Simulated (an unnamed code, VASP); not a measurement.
**Two plane-wave programs on NaI**

```
CELL_PARAMETERS angstrom
0.00000 3.19832 3.19832
3.19832 0.00000 3.19832
3.19832 3.19832 0.00000
ATOMIC_POSITIONS crystal
Na 0.00000 0.00000 0.00000
I 0.50000 0.50000 0.50000
```

Alike in both runs: functional PBEsol; k mesh 6 × 6 × 6; occupations gaussian, width 0.02 eV; no spin polarisation.

The unnamed code relaxed the structure, and its values are those at the end. VASP's run is a single point on that final structure, the one shown.

|  | VASP | unnamed code |
| --- | --- | --- |
| version | VASP 6.6.1 | unnamed code |
| potentials or method | VASP PAW PBE potentials, release 64 (Na_pv, I) | scalar-relativistic, plane waves, PAW |
| plane-wave cutoff (eV) | 500 | 420 |
| valence electrons in the cell | 14 | 26 |

|  | VASP | unnamed code | unnamed code less VASP |
| --- | --- | --- | --- |
| gap on the k mesh at the Fermi level (eV) | 3.60 | 3.60 | +0.004 |
| least direct gap on the mesh (eV) | 3.60 | 3.60 | +0.004 |
| pressure (GPa) | 0.1 | 0.1 | -0.03 |

VASP's potentials were made for PBE, not for PBEsol. The functional is the same, so the differences come from potentials, cutoffs and numerics. VASP's potentials hold 14 valence electrons a cell and the unnamed code's 26, so a difference there can come from the potentials and not from the codes.

Spin-orbit coupling is off throughout.
